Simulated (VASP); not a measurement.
# Bi in VASP: settings compared

Bi is run at these levels: LDA, PBE; tasks: single point.

Everything below comes from runs of VASP 6.6.1. Logs are shortened: lines on timing, memory, paths and dates and some standing lists are left out, and cuts for length are marked.

## 1. The cell of the first run

It takes space group I4/mcm (No. 140, tetragonal). Conventional cell: a = 8.958 Å, b = 8.958 Å, c = 4.159 Å, α = 90.00°, β = 90.00°, γ = 90.00°. Within 4.4 Å of Bi (site symmetry m2m) lie 9 Bi at 3.34 to 4.16 Å.

## 2. Single point, LDA

File INCAR:

```
PREC     = Accurate       # precision mode
ENCUT    = 520            # plane-wave cutoff, eV
EDIFF    = 1E-6           # SCF threshold, eV
ISMEAR   = -1             # smearing method
SIGMA    = 0.05           # smearing width, eV
LREAL    = False          # projectors in reciprocal space
LASPH    = True           # aspherical terms in the spheres
NELM     = 100            # most SCF steps
ALGO     = Fast           # electronic algorithm
ISIF     = 2              # what is computed and relaxed
LWAVE    = False          # write WAVECAR
LCHARG   = False          # write CHGCAR
GGA      = CA             # functional
NBANDS   = 38             # bands
```

File KPOINTS:

```
regular mesh
0
Gamma
  7 7 7
```

File POSCAR:

```
Bi
1.0
   -4.4792173886      4.4792173886      2.0793120808
    4.4792173886     -4.4792173886      2.0793120808
    4.4792173886      4.4792173886     -2.0793120808
Bi
4
Direct
    0.1456555000      0.3543445000      0.5000000000
    0.8543445000      0.6456555000      0.5000000000
    0.6456555000      0.1456555000      0.7913110000
    0.3543445000      0.8543445000      0.2086890000
```

Potentials or basis: VASP PAW LDA potentials, release 64 (Bi_d).

Run with:

```sh
> cat potpaw_LDA.64/Bi_d/POTCAR > POTCAR
> mpirun -np 1 vasp_std > vasp.out
```

OUTCAR:

```text
PREC = Accurate
   ENCUT = 520
   EDIFF = 1E-6
   ISMEAR = -1
   LREAL = False
   LASPH = True
   NELM = 100
   ISIF = 2
   GGA = CA

 ion  position               nearest neighbor table
   1  0.146  0.354  0.500-   3 3.34   4 3.34   3 3.34   4 3.34   2 3.36   2 3.36   2 3.69
   2  0.854  0.646  0.500-   3 3.34   4 3.34   3 3.34   4 3.34   1 3.36   1 3.36   1 3.69
   3  0.646  0.146  0.791-   1 3.34   2 3.34   1 3.34   2 3.34   4 3.36   4 3.36   4 3.69
   4  0.354  0.854  0.209-   1 3.34   2 3.34   1 3.34   2 3.34   3 3.36   3 3.36   3 3.69

  LATTYP: Found a body centered tetragonal cell.
 ALAT       =     8.9584347772
 C/A-ratio  =     0.4642132543

  Lattice vectors:

 A1 = (  -4.4792173886,   4.4792173886,   2.0793120808)
 A2 = (   4.4792173886,  -4.4792173886,   2.0793120808)
 A3 = (   4.4792173886,   4.4792173886,  -2.0793120808)

Analysis of symmetry for initial positions (statically):
=====================================================================
 Subroutine PRICEL returns:
 Original cell was already a primitive cell.

 Routine SETGRP: Setting up the symmetry group for a
 body centered tetragonal supercell.

 Subroutine GETGRP returns: Found 16 space group operations
 (whereof  8 operations were pure point group operations)
 out of a pool of 16 trial point group operations.

The static configuration has the point symmetry C_4h.
 The point group associated with its full space group is D_4h.

Analysis of symmetry for dynamics (positions and initial velocities):
=====================================================================
 Subroutine PRICEL returns:
 Original cell was already a primitive cell.

 Routine SETGRP: Setting up the symmetry group for a
 body centered tetragonal supercell.

 Subroutine GETGRP returns: Found 16 space group operations
 (whereof  8 operations were pure point group operations)
 out of a pool of 16 trial point group operations.

The dynamic configuration has the point symmetry C_4h.
 The point group associated with its full space group is D_4h.

 Subroutine INISYM returns: Found 16 space group operations
 (whereof  8 operations are pure point group operations),
 and found     1 'primitive' translations

----------------------------------------------------------------------------------------

                                     Primitive cell

  volume of cell :     166.8722
[... 92 lines left out ...]
   NELM   =    100;   NELMIN=  2; NELMDL= -5     # of ELM steps
   EDIFF  = 0.1E-05   stopping-criterion for ELM
   LREAL  =      F    real-space projection
   EDIFFG = 0.1E-04   stopping-criterion for IOM
   NSW    =      0    number of steps for IOM
   IBRION =     -1    ionic relax: 0-MD 1-quasi-New 2-CG
   NFREE  =      0    steps in history (QN), initial steepest desc. (CG)
   ISIF   =      2    stress and relaxation
   ISYM   =      2    0-nonsym 1-usesym 2-fastsym
   POTIM  = 0.5000    time-step for ionic-motion
   TEBEG  =    0.0;   TEEND  =   0.0 temperature during run
   PSTRESS=    0.0 pullay stress
   NELECT =      60.0000    total number of electrons
   NUPDOWN=      -1.0000    fix difference up-down
   EMIN   =  10.00;   EMAX   =-10.00  energy-range for DOS
   EFERMI =   0.00;   METHOD = LEGACY
   ISMEAR =    -1;   SIGMA  =   0.05  broadening in eV -4-tet -1-fermi 0-gaus
   EFERMI_NEDOS =   21; number of points for ismear=-14 and -15
   IALGO  =     68    algorithm
   IMIX   =      4    mixing-type and parameters
     AMIX     =   0.40;   BMIX     =  1.00
     AMIX_MAG =   1.60;   BMIX_MAG =  1.00
  volume/ion in A,a.u.               =      41.72       281.53
  Fermi-wavevector in a.u.,A,eV,Ry     =   1.164119  2.199865 18.438239  1.355172
  Thomas-Fermi vector in A             =   2.300660
   LORBIT       =      0    0 simple, 1 ext, 2 COOP (PROOUT), +10 PAW based schemes
   GGA     = CA    functional components
   LHFCALC =     F    Hartree Fock is set to
   AEXX    =    0.0000 exact exchange contribution
   IVDW    =     0    specifies the selected vdW correction
   LEPSILON=     F    determine dielectric tensor
   LRPA    =     F    only Hartree local field effects (RPA)
 non-spin polarized calculation
 RMM-DIIS sequential band-by-band and
  energy-cutoff  :      520.00
  volume of cell :      166.87
 maximum number of plane-waves:      4539
 NGX is ok and might be reduce to    50

 number of electron      60.0000025 magnetization

 Free energy of the ion-electron system (eV)
  ---------------------------------------------------
  ext. energy  EPLUGINS =         0.00000000
  ---------------------------------------------------
  free energy    TOTEN  =       -17.16817861 eV

  energy without entropy =      -17.14162295  energy(sigma->0) =      -17.15490078

 E-fermi :   4.5005     XC(G=0):  -8.8367

 val. band max:        4.4991920362   @ k =  -0.4286   0.4286   0.1429
 cond. band min:       4.5343506094   @ k =   0.2857   0.1429   0.1429
 fundamental gap:      0.0351585733
 Fermi energy:         4.5005048591

 k-point     1 :       0.0000    0.0000    0.0000
  band No.  band energies     occupation
      1     -18.3517      2.00000
      2     -18.3517      2.00000
      3     -18.3316      2.00000
      4     -18.3084      2.00000
      5     -18.3084      2.00000
      6     -18.3079      2.00000
[... 973 lines left out ...]
     37       8.9279      0.00000
     38       9.4350      0.00000

 [... further k-points ...]

------------------------ aborting loop because EDIFF is reached ----------------------------------------

  FORCE on cell =-STRESS in cart. coord.  units (eV):
  Direction    XX          YY          ZZ          XY          YZ          ZX
  --------------------------------------------------------------------------------------
  -------------------------------------------------------------------------------------
  Total       -3.2320262     -3.2320262     -4.0394160      0.0000000     -0.0000000      0.0000000
  in kB      -31.0314097    -31.0314097    -38.7833404      0.0000000     -0.0000000      0.0000000
  external PRESSURE =     -33.6153866 kB  Pullay stress =       0.0000000 kB

 VOLUME and BASIS-vectors are now :
 -----------------------------------------------------------------------------
  energy-cutoff  :      520.00
  volume of cell :      166.87
      direct lattice vectors                 reciprocal lattice vectors
    -4.479217389  4.479217389  2.079312081     0.000000000  0.111626643  0.240464144
     4.479217389 -4.479217389  2.079312081     0.111626643  0.000000000  0.240464144
     4.479217389  4.479217389 -2.079312081     0.111626643  0.111626643  0.000000000

 POSITION                                       TOTAL-FORCE (eV/Angst)
 -----------------------------------------------------------------------------------
      3.17437      1.30485      0.00000         0.144505     -0.144505     -0.000000
      1.30485      3.17437      2.07931        -0.144505      0.144505      0.000000
      1.30485      5.78406     -0.00000        -0.144505     -0.144505      0.000000
      3.17437     -1.30485      2.07931         0.144505      0.144505      0.000000
 -----------------------------------------------------------------------------------
    total drift:                               -0.000000      0.000000     -0.000000

  FREE ENERGIE OF THE ION-ELECTRON SYSTEM (eV)
  ---------------------------------------------------
  free  energy   TOTEN  =       -17.1681786077 eV

  energy  without entropy=      -17.1416229502  energy(sigma->0) =      -17.15490078
```

OSZICAR:

```text
N       E                     dE             d eps       ncg     rms          rms(c)
DAV:   1     0.701382140134E+03    0.70138E+03   -0.31300E+04  3048   0.180E+03
DAV:   2     0.597822228235E+02   -0.64160E+03   -0.63017E+03  3046   0.507E+02
DAV:   3    -0.136001383184E+02   -0.73382E+02   -0.72012E+02  3600   0.194E+02
DAV:   4    -0.170373512201E+02   -0.34372E+01   -0.34211E+01  3406   0.450E+01
DAV:   5    -0.172201256736E+02   -0.18277E+00   -0.18276E+00  3972   0.925E+00    0.112E+00
RMM:   6    -0.171799924582E+02    0.40133E-01   -0.75396E-02  3459   0.193E+00    0.665E-01
RMM:   7    -0.171673946476E+02    0.12598E-01   -0.65660E-02  3288   0.155E+00    0.180E-01
RMM:   8    -0.171675640518E+02   -0.16940E-03   -0.12127E-02  3830   0.109E+00    0.491E-02
RMM:   9    -0.171680832559E+02   -0.51920E-03   -0.67095E-03  5005   0.508E-01    0.365E-02
RMM:  10    -0.171681550371E+02   -0.71781E-04   -0.76162E-04  4802   0.172E-01    0.174E-02
RMM:  11    -0.171681743574E+02   -0.19320E-04   -0.18112E-04  4633   0.740E-02    0.793E-03
RMM:  12    -0.171681780067E+02   -0.36493E-05   -0.52112E-05  3745   0.549E-02    0.586E-03
RMM:  13    -0.171681781754E+02   -0.16870E-06   -0.26009E-05  4272   0.337E-02    0.287E-03
RMM:  14    -0.171681786077E+02   -0.43237E-06   -0.62727E-06  2904   0.144E-02
   1 F= -.17168179E+02 E0= -.17154901E+02  d E =-.265557E-01
```

Run time: 6.1 min. Hardware: 1 thread of AMD EPYC 9R14 (Zen 4), shared host; peak memory 0.33 GiB.

Results:

```yaml
Free_energy: -17.1682 eV
Pressure: -3.4 GPa
Largest_force: 0.204 eV/Å
Band_gap_on_the_k_mesh: zero (bands 30 and 31 overlap by 1.40 eV)
```

Forces in eV/Å, atoms in the order of the input:
```
Bi   0.145 -0.145  0.000
Bi  -0.145  0.145  0.000
Bi  -0.145 -0.145  0.000
Bi   0.145  0.145  0.000
```

Caveat: the cell stands under tension; spin-orbit coupling is left out, which moves the levels of the heavy elements.

## 3. Single point, LDA

This run uses another cell than the first one, of 42.54 Å³/atom.

File INCAR:

```
SYSTEM = Bi
PREC = Accurate
ENCUT = 520
EDIFF = 1E-6
ISMEAR = -1
SIGMA = 0.05
LREAL = .FALSE.
LASPH = .TRUE.
NELM = 80
ALGO = Fast
ISIF = 2
LWAVE = .FALSE.
LCHARG = .TRUE.
GGA = CA
LELF = .TRUE.
LVHAR = .TRUE.
NBANDS = 38
```

File KPOINTS:

```
Automatic mesh
0
G
  7 7 7
  0 0 0
```

File POSCAR:

```
Bi
1.0
   -4.5083040308      4.5083040308      2.0928144856
    4.5083040308     -4.5083040308      2.0928144856
    4.5083040308      4.5083040308     -2.0928144856
Bi
4
Direct
    0.1456555000      0.3543445000      0.5000000000
    0.8543445000      0.6456555000      0.5000000000
    0.6456555000      0.1456555000      0.7913110000
    0.3543445000      0.8543445000      0.2086890000
```

Potentials or basis: VASP PAW LDA potentials, release 64 (Bi_d).

Run with:

```sh
> cat potpaw_LDA.64/Bi_d/POTCAR > POTCAR
> mpirun -np 1 vasp_std > vasp.out
```

Wall time 6 min (1 thread of AMD EPYC 9R14 (Zen 4), shared host); peak memory 0.33 GiB.

Results (log left out):

```yaml
Free_energy: -17.0950 eV
Pressure: -3.9 GPa
Largest_force: 0.255 eV/Å
Band_gap_on_the_k_mesh: zero (bands 30 and 31 overlap by 1.36 eV)
```

Forces on the atoms (eV/Å):
```
Bi   0.180 -0.180  0.000
Bi  -0.180  0.180  0.000
Bi  -0.180 -0.180  0.000
Bi   0.180  0.180  0.000
```

Stress tensor (GPa, compression positive):
```
-3.59  0.00  0.00
 0.00 -3.59  0.00
 0.00  0.00 -4.57
```

Levels at points of the mesh, in eV from the Fermi level:
```
           k point  band 28  band 29  band 30  band 31  band 32  band 33
(0.00, 0.00, 0.00)    -1.22    -0.54    -0.42    -0.04    -0.04     2.92
```

Caveat: the cell stands under tension; spin-orbit coupling is left out, which moves the levels of the heavy elements.

## 4. Single point, LDA

This run uses another cell than the first one, of 43.35 Å³/atom.

File INCAR:

```
SYSTEM = Bi
ALGO     = Fast           ! electronic algorithm
EDIFF    = 1E-6           ! SCF threshold, eV
ENCUT    = 520            ! plane-wave cutoff, eV
GGA      = CA             ! functional
ISIF     = 2              ! what is computed and relaxed
ISMEAR   = -1             ! smearing method
LASPH    = .TRUE.         ! aspherical terms in the spheres
LCHARG   = .FALSE.        ! write CHGCAR
LREAL    = .FALSE.        ! projectors in reciprocal space
LWAVE    = .FALSE.        ! write WAVECAR
NBANDS   = 38             ! bands
NELM     = 100            ! most SCF steps
PREC     = Accurate       ! precision mode
SIGMA    = 0.05           ! smearing width, eV
```

File KPOINTS:

```
k-points
0
G
  7 7 7
  0 0 0
```

File POSCAR:

```
Bi
1.0
   -4.5370201173      4.5370201173      2.1061448736
    4.5370201173     -4.5370201173      2.1061448736
    4.5370201173      4.5370201173     -2.1061448736
Bi
4
Direct
    0.1456555000      0.3543445000      0.5000000000
    0.8543445000      0.6456555000      0.5000000000
    0.6456555000      0.1456555000      0.7913110000
    0.3543445000      0.8543445000      0.2086890000
```

Run with:

```sh
> cat potpaw_LDA.64/Bi_d/POTCAR > POTCAR
> mpirun -np 1 vasp_std > vasp.out
```

Wall time 6.2 min (1 thread of AMD EPYC 9R14 (Zen 4), shared host); peak memory 0.34 GiB.

The run converged. Its results:

```yaml
Free_energy: -17.0113 eV
Pressure: -4.4 GPa
Largest_force: 0.301 eV/Å
Band_gap_on_the_k_mesh: zero (bands 30 and 31 overlap by 1.32 eV)
```

Forces on the atoms (eV/Å):
```
Bi   0.213 -0.213  0.000
Bi  -0.213  0.213  0.000
Bi  -0.213 -0.213  0.000
Bi   0.213  0.213  0.000
```

Stress tensor (GPa, compression positive):
```
-4.02  0.00  0.00
 0.00 -4.02  0.00
 0.00  0.00 -5.18
```

Levels at points of the mesh, in eV from the Fermi level:
```csv
k point,band 27,band 28,band 29,band 30,band 31,band 32,band 33,band 34
"(0.00, 0.00, 0.00)",-1.20,-1.20,-0.53,-0.43,-0.04,-0.04,2.88,2.88
```

Caveat: the cell stands under tension; spin-orbit coupling is left out, which moves the levels of the heavy elements.

## 5. Single point, PBE (atoms moved at random)

File INCAR:

```
SYSTEM = Bi
  ALGO = Fast
  EDIFF = 1E-6
  ENCUT = 520
  GGA = PE
  ISIF = 2
  ISMEAR = -1
  LASPH = .True.
  LCHARG = .False.
  LREAL = .False.
  LWAVE = .False.
  NBANDS = 38
  NELM = 100
  PREC = Accurate
  SIGMA = 0.05
```

File KPOINTS:

```
k-points
0
Gamma
  7 7 7
  0 0 0
```

File POSCAR:

```
Bi
1.0
   -4.4497480000      4.4497480000      2.0656320000
    4.4497480000     -4.4497480000      2.0656320000
    4.4497480000      4.4497480000     -2.0656320000
Bi
4
Direct
    0.1479900000      0.3569140000      0.5022990000
    0.8544060000      0.6437410000      0.4955960000
    0.6541790000      0.1478290000      0.7915320000
    0.3442590000      0.8466820000      0.2126560000
```

Potentials or basis: VASP PAW PBE potentials, release 64 (Bi_d).

Run with:

```sh
> cat potpaw_PBE.64/Bi_d/POTCAR > POTCAR
> mpirun -np 1 vasp_std > vasp.out
```

It took 18 min on 1 thread of Intel Xeon 6975P-C (Granite Rapids), shared host; peak memory 0.86 GiB.

The run converged. Its results:

- Free energy: -14.7416 eV
- Pressure: 0.2 GPa
- Largest force: 0.133 eV/Å
- Band gap on the k mesh: zero (bands 30 and 31 overlap by 1.51 eV)

Forces on the atoms (eV/Å):
```
Bi  -0.062  0.015 -0.006
Bi   0.112  0.067 -0.024
Bi   0.059 -0.072  0.026
Bi  -0.110 -0.010  0.004
```

Stress tensor (GPa, compression positive):
```
 0.44 -0.02  0.03
-0.02  0.08  0.10
 0.03  0.10  0.15
```

Levels at points of the mesh, in eV from the Fermi level:
| k point | band 26 | band 27 | band 28 | band 29 | band 30 | band 31 | band 32 | band 33 | band 34 | band 35 |
| --- | --- | --- | --- | --- | --- | --- | --- | --- | --- | --- |
| (0.00, 0.00, 0.00) | -1.80 | -1.25 | -1.23 | -0.65 | -0.46 | -0.09 | 0.07 | 2.87 | 3.12 | 3.25 |

Caveat: the cell differs from its parent crystal (atoms moved at random); spin-orbit coupling is left out, which moves the levels of the heavy elements.

## 6. Summary

```tsv
level	potentials or basis	cell	gap on the mesh (eV)	pressure (GPa)	largest force (eV/Å)
LDA	VASP PAW LDA potentials, release 64 (Bi_d)	a = 6.667 Å, angles 95.6, 95.6, 143.7°, 4 atoms, atomic positions A	none	-3.4	0.20
LDA	VASP PAW LDA potentials, release 64 (Bi_d)	a = 6.710 Å, angles 95.6, 95.6, 143.7°, 4 atoms, atomic positions A	none	-3.9	0.25
LDA	VASP PAW LDA potentials, release 64 (Bi_d)	a = 6.753 Å, angles 95.6, 95.6, 143.7°, 4 atoms, atomic positions A	none	-4.4	0.30
PBE	VASP PAW PBE potentials, release 64 (Bi_d)	a = 6.623 Å, angles 95.6, 95.6, 143.7°, 4 atoms, atomic positions B	none	0.2	0.13
```

Alike in all rows: task single point; no spin polarisation; k mesh 7 × 7 × 7; cutoff (eV) 520; smearing fermi-dirac 0.05 eV.

Caveats: spin-orbit coupling is left out, which moves the levels of the heavy elements; the cell stands under tension (at least some runs).

Absolute energies hang on the potentials; compare differences alone.

The gap in the log of VASP goes by the Fermi energy; the results here count the filled bands.